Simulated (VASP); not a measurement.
A run of VASP 6.6.1:

File POSCAR:

```
SnO2
1.0
    3.2208223525      0.0000000000      0.0000000000
   -1.6104111762      2.7893139784      0.0000000000
    0.0000000000      0.0000000000     28.5336526072
Sn O
1 2
Direct
    0.0000000000      0.0000000000      0.3154170314
    0.3333333333      0.6666666667      0.3496468758
    0.6666666667      0.3333333333      0.2811871870
```

Contents of INCAR.step1:

```
SYSTEM = SnO2
  PREC = Accurate
  ENCUT = 520
  EDIFF = 1E-5
  ISMEAR = 0
  SIGMA = 0.01
  LREAL = .FALSE.
  LASPH = .TRUE.
  NELM = 80
  ALGO = Normal
  ISIF = 2
  LWAVE = .TRUE.
  LCHARG = .FALSE.
  LDIPOL = .TRUE.
  IDIPOL = 3
  DIPOL = 0.5 0.5 0.315
  NBANDS = 20
  GGA = PE
```

The input INCAR.step2:

```
SYSTEM = SnO2
  PREC = Accurate
  ENCUT = 520
  EDIFF = 1E-6
  ISMEAR = 0
  SIGMA = 0.01
  LREAL = .FALSE.
  LASPH = .TRUE.
  NELM = 80
  ALGO = Normal
  ISIF = 2
  LWAVE = .FALSE.
  LCHARG = .FALSE.
  LDIPOL = .TRUE.
  IDIPOL = 3
  DIPOL = 0.5 0.5 0.315
  GGA = PE
  LHFCALC = .TRUE.
  HFSCREEN = 0.2079
  PRECFOCK = Normal
  NBANDS = 20
  ISTART = 1
```

KPOINTS

```
Automatic mesh
0
G
  6 6 1
  0 0 0
```

Potentials or basis: VASP PAW PBE potentials, release 64 (Sn_d, O).

Run with:

```bash
$ cat potpaw_PBE.64/Sn_d/POTCAR potpaw_PBE.64/O/POTCAR > POTCAR
$ cp INCAR.step1 INCAR
$ mpirun -np 1 vasp_std > vasp.out
$ cp INCAR.step2 INCAR
$ mpirun -np 1 vasp_std > vasp.out
```

Hardware: 1 thread of Intel Xeon 8259CL, on a shared host.

Question: Estimate the wall time of this run.

Answer: It took 30 min on 1 thread of Intel Xeon 8259CL, with other jobs on the host, peak memory 0.49 GiB. Counts: k points 7.
